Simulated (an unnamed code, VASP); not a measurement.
## Two plane-wave programs on F

Contents of INCAR:

```
  ALGO = Normal
  EDIFF = 1E-6
  ENCUT = 520
  ISIF = 2
  ISMEAR = -1
  LASPH = T
  LCHARG = T
  LELF = T
  LREAL = F
  LVHAR = T
  LWAVE = F
  NBANDS = 22
  NELM = 80
  PREC = Accurate
  SIGMA = 0.05
```

File KPOINTS:

```
k-points
0
Gamma
  11 11 5
```

The input POSCAR:

```
F
1.0
    2.3396046506     -1.4613508865      0.2402500090
    2.3396046506      1.4613508865      0.2402500090
   -0.6839728318      0.0000000000      5.8219924323
F
4
Direct
    0.8967117595      0.6044793703      0.1022110163
    0.3955206297      0.1032882405      0.3977889837
    0.1032882405      0.3955206297      0.8977889837
    0.6044793703      0.8967117595      0.6022110163
```

Input for the unnamed code:

```yaml
crystal:
  lattice:
    - [2.3396046506, -1.4613508865, 0.240250009]
    - [2.3396046506, 1.4613508865, 0.240250009]
    - [-0.6839728318, 0.0, 5.8219924323]
  atoms:
    - { symbol: F, position: [0.8967117595, 0.6044793703, 0.1022110163] }
    - { symbol: F, position: [0.3955206297, 0.1032882405, 0.3977889837] }
    - { symbol: F, position: [0.1032882405, 0.3955206297, 0.8977889837] }
    - { symbol: F, position: [0.6044793703, 0.8967117595, 0.6022110163] }
hamiltonian:
  xc: lda
  pseudopotentials:
    kind: paw
    paw:
      F: "pseudopotentials/F.paw"
basis:
  ecutwfc: 420
  fft_grid_basis: typed
kpoints:
  mp_grid: { grid: [11, 11, 5], shift: [0, 0, 0] }
magnetization:
  spin_polarized: false
scf:
  occupations: { method: fermi_dirac, width: 0.05 }
output:
  stress: true
```

Alike in both runs: task single point; functional LDA; k mesh 11 × 11 × 5; occupations fermi-dirac, width 0.05 eV; no spin polarisation.

|  | VASP | unnamed code |
| --- | --- | --- |
| version | VASP 6.6.1 | unnamed code |
| potentials or method | VASP PAW LDA potentials, release 64 (F), cutoff 520 eV | plane waves (420 eV) with PAW, scalar-relativistic |
| valence electrons in the cell | 28 | 28 |

```csv
,VASP,unnamed code,unnamed code less VASP
pressure (GPa),14.6,12.9,-1.71
"traceless stress, the component that is largest in VASP (GPa)",17.17,13.56,-3.616
```

LDA's correlation is that of Perdew and Zunger in VASP and of Perdew and Wang (1992) in the unnamed code.
